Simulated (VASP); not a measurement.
# HgTe (F-43m) in VASP: notebook

The runs below take HgTe through single point, with r2SCAN, HSE06.

Program: VASP 6.6.1. These are calculated values, not measurements. Logs are shortened: lines on timing, memory, paths and dates and some standing lists are left out, and cuts for length are marked.

## Step 1: The cell of the first run

It takes space group F-43m (No. 216, cubic). The conventional cell has a = 6.429 Å, b = 6.429 Å, c = 6.429 Å, α = 90.00°, β = 90.00°, γ = 90.00°. Within 3.7 Å of Hg (site symmetry -43m) lie 4 Te at 2.78 Å. Te (site symmetry -43m) has 4 Hg at 2.78 Å within 3.7 Å.

## Step 2: Single point, r2SCAN

File POSCAR:

```
HgTe
1.0
    0.0000000000      3.2145000000      3.2145000000
    3.2145000000      0.0000000000      3.2145000000
    3.2145000000      3.2145000000      0.0000000000
Hg Te
1 1
Direct
    0.0000000000      0.0000000000      0.0000000000
    0.7500000000      0.7500000000      0.7500000000
```

File INCAR.step1:

```
  ALGO = Normal
  EDIFF = 1E-4
  ENCUT = 520
  GGA = PE
  ISMEAR = -1
  LASPH = T
  LCHARG = F
  LREAL = F
  LWAVE = T
  NBANDS = 16
  NELM = 60
  PREC = Accurate
  SIGMA = 0.05
```

File INCAR.step2:

```
  ALGO = Normal
  EDIFF = 1E-7
  ENCUT = 520
  ISIF = 2
  ISMEAR = -1
  ISTART = 1
  LASPH = T
  LCHARG = F
  LMIXTAU = T
  LREAL = F
  LWAVE = F
  METAGGA = R2SCAN
  NBANDS = 16
  NELM = 60
  PREC = Accurate
  SIGMA = 0.05
```

File KPOINTS:

```
k-points
0
Gamma
  4 4 4
```

Potentials or basis: VASP PAW PBE potentials, release 64 (Hg, Te).

Launch:

```bash
$ cat potpaw_PBE.64/Hg/POTCAR potpaw_PBE.64/Te/POTCAR > POTCAR
$ cp INCAR.step1 INCAR
$ mpirun -np 1 vasp_std > vasp.out
$ cp INCAR.step2 INCAR
$ mpirun -np 1 vasp_std > vasp.out
```

OUTCAR:

```text
EDIFF = 1E-7
   ENCUT = 520
   ISIF = 2
   ISMEAR = -1
   ISTART = 1
   LASPH = T
   LREAL = F
   METAGGA = R2SCAN
   NELM = 60
   PREC = Accurate

 ion  position               nearest neighbor table
   1  0.000  0.000  0.000-   2 2.78   2 2.78   2 2.78   2 2.78
   2  0.750  0.750  0.750-   1 2.78   1 2.78   1 2.78   1 2.78

  LATTYP: Found a face centered cubic cell.
 ALAT       =     6.4290000000

  Lattice vectors:

 A1 = (   0.0000000000,   3.2145000000,   3.2145000000)
 A2 = (   3.2145000000,   0.0000000000,   3.2145000000)
 A3 = (   3.2145000000,   3.2145000000,   0.0000000000)

Analysis of symmetry for initial positions (statically):
=====================================================================
 Subroutine PRICEL returns:
 Original cell was already a primitive cell.

 Routine SETGRP: Setting up the symmetry group for a
 face centered cubic supercell.

 Subroutine GETGRP returns: Found 24 space group operations
 (whereof 24 operations were pure point group operations)
 out of a pool of 48 trial point group operations.

The static configuration has the point symmetry T_d .

Analysis of symmetry for dynamics (positions and initial velocities):
=====================================================================
 Subroutine PRICEL returns:
 Original cell was already a primitive cell.

 Routine SETGRP: Setting up the symmetry group for a
 face centered cubic supercell.

 Subroutine GETGRP returns: Found 24 space group operations
 (whereof 24 operations were pure point group operations)
 out of a pool of 48 trial point group operations.

The dynamic configuration has the point symmetry T_d .

 Subroutine INISYM returns: Found 24 space group operations
 (whereof 24 operations are pure point group operations),
 and found     1 'primitive' translations

----------------------------------------------------------------------------------------

                                     Primitive cell

  volume of cell :      66.4309

  direct lattice vectors                    reciprocal lattice vectors
     0.000000000  3.214500000  3.214500000    -0.155545186  0.155545186  0.155545186
     3.214500000  0.000000000  3.214500000     0.155545186 -0.155545186  0.155545186
     3.214500000  3.214500000  0.000000000     0.155545186  0.155545186 -0.155545186

  length of vectors
     4.545989496  4.545989496  4.545989496     0.269412165  0.269412165  0.269412165

  position of ions in fractional coordinates (direct lattice)
     0.000000000  0.000000000  0.000000000
     0.750000000  0.750000000  0.750000000

  ion indices of the primitive-cell ions
   primitive index   ion index
                 1           1
                 2           2

----------------------------------------------------------------------------------------

 KPOINTS: k-points

Automatic generation of k-mesh.
 Grid dimensions read from file:
 generate k-points for:    4    4    4

 Generating k-lattice:

  Cartesian coordinates                     Fractional coordinates (reciprocal lattice)
    -0.038886296  0.038886296  0.038886296     0.250000000  0.000000000  0.000000000
     0.038886296 -0.038886296  0.038886296     0.000000000  0.250000000  0.000000000
     0.038886296  0.038886296 -0.038886296     0.000000000  0.000000000  0.250000000

  Length of vectors
     0.067353041  0.067353041  0.067353041

  Shift w.r.t. Gamma in fractional coordinates (k-lattice)
     0.000000000  0.000000000  0.000000000

 Subroutine IBZKPT returns following result:
 ===========================================

 Found      8 irreducible k-points:

 Following reciprocal coordinates:
            Coordinates               Weight
  0.000000  0.000000  0.000000      1.000000
  0.250000  0.000000  0.000000      8.000000
  0.500000  0.000000  0.000000      4.000000
  0.250000  0.250000  0.000000      6.000000
  0.500000  0.250000  0.000000     24.000000
 -0.250000  0.250000  0.000000     12.000000
  0.500000  0.500000  0.000000      3.000000
 -0.250000  0.500000  0.250000      6.000000
   k-points           NKPTS =      8   k-points in BZ     NKDIM =      8   number of bands    NBANDS=     16
   number of dos      NEDOS =    301   number of ions     NIONS =      2
   total plane-waves  NPLWV =  46656
   dimension x,y,z NGX =    36 NGY =   36 NGZ =   36
   dimension x,y,z NGXF=    72 NGYF=   72 NGZF=   72
   ions per type =               1   1
   NGX,Y,Z   is equivalent  to a cutoff of  13.17, 13.17, 13.17 a.u.
   NGXF,Y,Z  is equivalent  to a cutoff of  26.33, 26.33, 26.33 a.u.
 SYSTEM =  unknown system
   PREC   = accura    normal or accurate (medium, high low for compatibility)
   ISTART =      1    job   : 0-new  1-cont  2-samecut
   ICHARG =      0    charge: 1-file 2-atom 10-const
   ISPIN  =      1    spin polarized calculation?
   LNONCOLLINEAR =      F non collinear calculations
   LSORBIT =      F    spin-orbit coupling
   LASPH  =      T    aspherical Exc in radial PAW
   ENCUT  =  520.0 eV  38.22 Ry    6.18 a.u.   8.45  8.45  8.45*2*pi/ulx,y,z
   NELM   =     60;   NELMIN=  2; NELMDL=  0     # of ELM steps
   EDIFF  = 0.1E-06   stopping-criterion for ELM
   LREAL  =      F    real-space projection
   EDIFFG = 0.1E-05   stopping-criterion for IOM
   NSW    =      0    number of steps for IOM
   IBRION =     -1    ionic relax: 0-MD 1-quasi-New 2-CG
   NFREE  =      0    steps in history (QN), initial steepest desc. (CG)
   ISIF   =      2    stress and relaxation
   ISYM   =      2    0-nonsym 1-usesym 2-fastsym
   POTIM  = 0.5000    time-step for ionic-motion
   TEBEG  =    0.0;   TEEND  =   0.0 temperature during run
   PSTRESS=    0.0 pullay stress
   NELECT =      18.0000    total number of electrons
   NUPDOWN=      -1.0000    fix difference up-down
   EMIN   =  10.00;   EMAX   =-10.00  energy-range for DOS
   EFERMI =   0.00;   METHOD = LEGACY
   ISMEAR =    -1;   SIGMA  =   0.05  broadening in eV -4-tet -1-fermi 0-gaus
   EFERMI_NEDOS =   21; number of points for ismear=-14 and -15
   IALGO  =     38    algorithm
   IMIX   =      4    mixing-type and parameters
     AMIX     =   0.40;   BMIX     =  1.00
     AMIX_MAG =   1.60;   BMIX_MAG =  1.00
  volume/ion in A,a.u.               =      33.22       224.15
  Fermi-wavevector in a.u.,A,eV,Ry     =   1.059357  2.001894 15.268958  1.122237
  Thomas-Fermi vector in A             =   2.194699
   LORBIT       =      0    0 simple, 1 ext, 2 COOP (PROOUT), +10 PAW based schemes
   METAGGA = R2SCAN    functional components
   LHFCALC =     F    Hartree Fock is set to
   AEXX    =    0.0000 exact exchange contribution
   IVDW    =     0    specifies the selected vdW correction
   LEPSILON=     F    determine dielectric tensor
   LRPA    =     F    only Hartree local field effects (RPA)
 non-spin polarized calculation
  energy-cutoff  :      520.00
  volume of cell :       66.43
 maximum number of plane-waves:      1812
 NGX is ok and might be reduce to    36

 number of electron      18.0000000 magnetization

 Free energy of the ion-electron system (eV)
  ---------------------------------------------------
  ext. energy  EPLUGINS =         0.00000000
  ---------------------------------------------------
  free energy    TOTEN  =       -75.02605866 eV

  energy without entropy =      -75.02307012  energy(sigma->0) =      -75.02456439

 E-fermi :   3.1055     XC(G=0):  -9.3868

 val. band max:        3.0708281339   @ k =   0.0000   0.0000   0.0000
 cond. band min:       4.0169263065   @ k =   0.5000   0.0000   0.0000
 fundamental gap:      0.9460981726
 Fermi energy:         3.1055103591

 k-point     1 :       0.0000    0.0000    0.0000
  band No.  band energies     occupation
      1      -9.4593      2.00000
      2      -4.6939      2.00000
      3      -4.6939      2.00000
      4      -4.6939      2.00000
      5      -4.1021      2.00000
      6      -4.1021      2.00000
[... 8 lines left out ...]
     15      13.1228      0.00000
     16      13.1228      0.00000

 k-point     2 :       0.2500    0.0000    0.0000
  band No.  band energies     occupation
      1      -9.1621      2.00000
      2      -4.6173      2.00000
      3      -4.6173      2.00000
      4      -4.5191      2.00000
      5      -4.1031      2.00000
      6      -4.1031      2.00000
[... 8 lines left out ...]
     15      12.0114      0.00000
     16      12.0114      0.00000

 k-point     3 :       0.5000    0.0000    0.0000
  band No.  band energies     occupation
      1      -8.8346      2.00000
      2      -4.5568      2.00000
      3      -4.5568      2.00000
      4      -4.0796      2.00000
      5      -4.0796      2.00000
      6      -3.7662      2.00000
[... 8 lines left out ...]
     15      13.6718      0.00000
     16      13.6718      0.00000

 k-point     4 :       0.2500    0.2500    0.0000
  band No.  band energies     occupation
      1      -9.0601      2.00000
      2      -4.6129      2.00000
      3      -4.5252      2.00000
      4      -4.5252      2.00000
      5      -4.1297      2.00000
      6      -4.0681      2.00000
[... 8 lines left out ...]
     15      13.4318      0.00000
     16      13.6312      0.00000

 k-point     5 :       0.5000    0.2500    0.0000
  band No.  band energies     occupation
      1      -8.7288      2.00000
      2      -4.5120      2.00000
      3      -4.4372      2.00000
      4      -4.2412      2.00000
      5      -4.0658      2.00000
      6      -3.7878      2.00000
[... 8 lines left out ...]
     15      13.9139      0.00000
     16      14.2382      0.00000

 k-point     6 :      -0.2500    0.2500    0.0000
  band No.  band energies     occupation
      1      -8.8408      2.00000
      2      -4.5215      2.00000
      3      -4.5201      2.00000
      4      -4.2034      2.00000
      5      -4.1212      2.00000
      6      -4.0047      2.00000
[... 8 lines left out ...]
     15      12.9810      0.00000
     16      14.1656      0.00000

 k-point     7 :       0.5000    0.5000    0.0000
  band No.  band energies     occupation
      1      -8.6145      2.00000
      2      -4.4889      2.00000
      3      -4.3174      2.00000
      4      -4.3174      2.00000
      5      -4.0337      2.00000
      6      -3.5924      2.00000
[... 8 lines left out ...]
     15      13.8880      0.00000
     16      15.1220      0.00000

 k-point     8 :      -0.2500    0.5000    0.2500
  band No.  band energies     occupation
      1      -8.6161      2.00000
      2      -4.4454      2.00000
      3      -4.3936      2.00000
      4      -4.1603      2.00000
      5      -4.1462      2.00000
      6      -3.4113      2.00000
[... 8 lines left out ...]
     15      14.6715      0.00000
     16      14.8753      0.00000

------------------------ aborting loop because EDIFF is reached ----------------------------------------

  FORCE on cell =-STRESS in cart. coord.  units (eV):
  Direction    XX          YY          ZZ          XY          YZ          ZX
  --------------------------------------------------------------------------------------
  -------------------------------------------------------------------------------------
  Total        1.5413548      1.5413548      1.5413548      0.0000000      0.0000000      0.0000000
  in kB       37.1743108     37.1743108     37.1743108      0.0000000      0.0000000      0.0000000
  external PRESSURE =      37.1743108 kB  Pullay stress =       0.0000000 kB

 VOLUME and BASIS-vectors are now :
 -----------------------------------------------------------------------------
  energy-cutoff  :      520.00
  volume of cell :       66.43
      direct lattice vectors                 reciprocal lattice vectors
     0.000000000  3.214500000  3.214500000    -0.155545186  0.155545186  0.155545186
     3.214500000  0.000000000  3.214500000     0.155545186 -0.155545186  0.155545186
     3.214500000  3.214500000  0.000000000     0.155545186  0.155545186 -0.155545186

 POSITION                                       TOTAL-FORCE (eV/Angst)
 -----------------------------------------------------------------------------------
      0.00000      0.00000      0.00000        -0.000000     -0.000000     -0.000000
      4.82175      4.82175      4.82175         0.000000      0.000000      0.000000
 -----------------------------------------------------------------------------------
    total drift:                                0.000000      0.000000      0.000000

  FREE ENERGIE OF THE ION-ELECTRON SYSTEM (eV)
  ---------------------------------------------------
  free  energy   TOTEN  =       -75.0260586630 eV

  energy  without entropy=      -75.0230701226  energy(sigma->0) =      -75.02456439
```

Run time: 54 s. Hardware: 1 thread of Intel Xeon Platinum 8259CL at 2.50GHz (Skylake/Cascade Lake), shared host; peak memory 0.22 GiB.

What came out:

```yaml
Free_energy: -75.0261 eV
Pressure: 3.7 GPa
Band_gap_on_the_k_mesh: zero (filled and empty bands touch)
```

Caveat: the k points lie up to 0.42 Å⁻¹ apart; semilocal functionals underestimate gaps, and a narrow one can read as zero; the PAW data sets were made with another functional, which shifts forces and pressure a little; spin-orbit coupling is left out, which moves the levels of the heavy elements.

## Step 3: Single point, r2SCAN

POSCAR is that of step 2.

File INCAR.step1:

```
SYSTEM = HgTe
PREC     = Accurate       ! precision mode
ENCUT    = 520            ! plane-wave cutoff, eV
ISMEAR   = -1             ! smearing method
SIGMA    = 0.05           ! smearing width, eV
LREAL    = .False.        ! projectors in reciprocal space
LASPH    = .True.         ! aspherical terms in the spheres
NELM     = 60             ! most SCF steps
NBANDS   = 16             ! bands
GGA      = PE             ! functional
ALGO     = Normal         ! electronic algorithm
EDIFF    = 1E-4           ! SCF threshold, eV
LWAVE    = .True.         ! write WAVECAR
LCHARG   = .False.        ! write CHGCAR
```

File INCAR.step2:

```
SYSTEM = HgTe
PREC     = Accurate       ! precision mode
ENCUT    = 520            ! plane-wave cutoff, eV
EDIFF    = 1E-6           ! SCF threshold, eV
ISMEAR   = -1             ! smearing method
SIGMA    = 0.05           ! smearing width, eV
LREAL    = .False.        ! projectors in reciprocal space
LASPH    = .True.         ! aspherical terms in the spheres
NELM     = 60             ! most SCF steps
ALGO     = Normal         ! electronic algorithm
ISIF     = 2              ! what is computed and relaxed
LWAVE    = .False.        ! write WAVECAR
LCHARG   = .False.        ! write CHGCAR
METAGGA  = R2SCAN         ! meta-GGA
LMIXTAU  = .True.       
NBANDS   = 16             ! bands
ISTART   = 1
```

File KPOINTS:

```
regular mesh
0
Gamma
  4 4 4
  0 0 0
```

Potentials or basis: VASP PAW PBE potentials, release 64 (Hg, Te).

Launch:

```bash
$ cat potpaw_PBE.64/Hg/POTCAR potpaw_PBE.64/Te/POTCAR > POTCAR
$ cp INCAR.step1 INCAR
$ mpirun -np 1 vasp_std > vasp.out
$ cp INCAR.step2 INCAR
$ mpirun -np 1 vasp_std > vasp.out
```

Wall time 46 s (1 thread of Intel Xeon Platinum 8259CL at 2.50GHz (Skylake/Cascade Lake), shared host); peak memory 0.22 GiB.

It converged, with:

- Free energy: -75.0261 eV
- Pressure: 3.7 GPa
- Band gap on the k mesh: zero (filled and empty bands touch)

Levels at points of the mesh, in eV from the Fermi level:
```csv
k point,band 5,band 6,band 7,band 8,band 9,band 10,band 11,band 12,band 13,band 14
"(0.00, 0.00, 0.00)",-7.21,-7.21,-0.41,-0.03,-0.03,-0.03,4.48,4.48,4.48,6.76
"(0.50, 0.00, 0.00)",-7.19,-6.87,-5.81,-1.09,-1.09,0.91,5.30,5.30,7.11,8.38
"(0.50, 0.50, 0.00)",-7.14,-6.70,-5.73,-2.47,-2.47,2.03,2.64,8.75,9.47,9.47
```

Caveat: the k points lie up to 0.42 Å⁻¹ apart; semilocal functionals underestimate gaps, and a narrow one can read as zero; the PAW data sets were made with another functional, which shifts forces and pressure a little; spin-orbit coupling is left out, which moves the levels of the heavy elements.

## Step 4: Single point, HSE06

POSCAR is that of step 3.

File INCAR.step1:

```
SYSTEM = HgTe
ALGO     = Normal         ! electronic algorithm
EDIFF    = 1E-5           ! SCF threshold, eV
ENCUT    = 520            ! plane-wave cutoff, eV
GGA      = PE             ! functional
ISIF     = 2              ! what is computed and relaxed
ISMEAR   = -1             ! smearing method
LASPH    = .True.         ! aspherical terms in the spheres
LREAL    = .False.        ! projectors in reciprocal space
LWAVE    = .True.         ! write WAVECAR
NBANDS   = 16             ! bands
NELM     = 60             ! most SCF steps
PREC     = Accurate       ! precision mode
SIGMA    = 0.05           ! smearing width, eV
```

File INCAR.step2:

```
SYSTEM = HgTe
ALGO     = Normal         ! electronic algorithm
EDIFF    = 1E-6           ! SCF threshold, eV
ENCUT    = 520            ! plane-wave cutoff, eV
GGA      = PE             ! functional
HFSCREEN = 0.2079         ! screening, 1/A
ISIF     = 2              ! what is computed and relaxed
ISMEAR   = -1             ! smearing method
ISTART   = 1            
LASPH    = .True.         ! aspherical terms in the spheres
LCHARG   = .True.         ! write CHGCAR
LELF     = .True.         ! ELF
LHFCALC  = .True.         ! exact exchange
LREAL    = .False.        ! projectors in reciprocal space
LVHAR    = .True.       
LWAVE    = .False.        ! write WAVECAR
NBANDS   = 16             ! bands
NELM     = 60             ! most SCF steps
PREC     = Accurate       ! precision mode
PRECFOCK = Normal       
SIGMA    = 0.05           ! smearing width, eV
```

File KPOINTS:

```
k-points
0
Gamma
  4 4 4
  0 0 0
```

Launch:

```bash
$ cat potpaw_PBE.64/Hg/POTCAR potpaw_PBE.64/Te/POTCAR > POTCAR
$ cp INCAR.step1 INCAR
$ mpirun -np 1 vasp_std > vasp.out
$ cp INCAR.step2 INCAR
$ mpirun -np 1 vasp_std > vasp.out
```

Wall time 13 min (1 thread of Intel Xeon Platinum 8259CL at 2.50GHz (Skylake/Cascade Lake), shared host); peak memory 0.31 GiB.

Results (log left out):

```
Free energy            : -4.6210 eV
Pressure               : 3.4 GPa
Band gap on the k mesh : zero (filled and empty bands touch)
```

Levels at points of the mesh, in eV from the Fermi level:
```csv
k point,band 5,band 6,band 7,band 8,band 9,band 10,band 11,band 12,band 13,band 14
"(0.00, 0.00, 0.00)",-8.04,-8.04,-0.11,-0.04,-0.04,-0.04,4.91,4.91,4.91,7.35
"(0.50, 0.00, 0.00)",-8.02,-7.66,-6.06,-1.16,-1.16,1.33,5.76,5.76,7.66,8.93
"(0.50, 0.50, 0.00)",-7.98,-7.49,-6.01,-2.59,-2.59,2.54,2.99,9.29,10.05,10.05
```

Caveat: the k points lie up to 0.42 Å⁻¹ apart; the PAW data sets were made with another functional, which shifts forces and pressure a little; spin-orbit coupling is left out, which moves the levels of the heavy elements.

The gap in the log of VASP goes by the Fermi energy; the results here count the filled bands.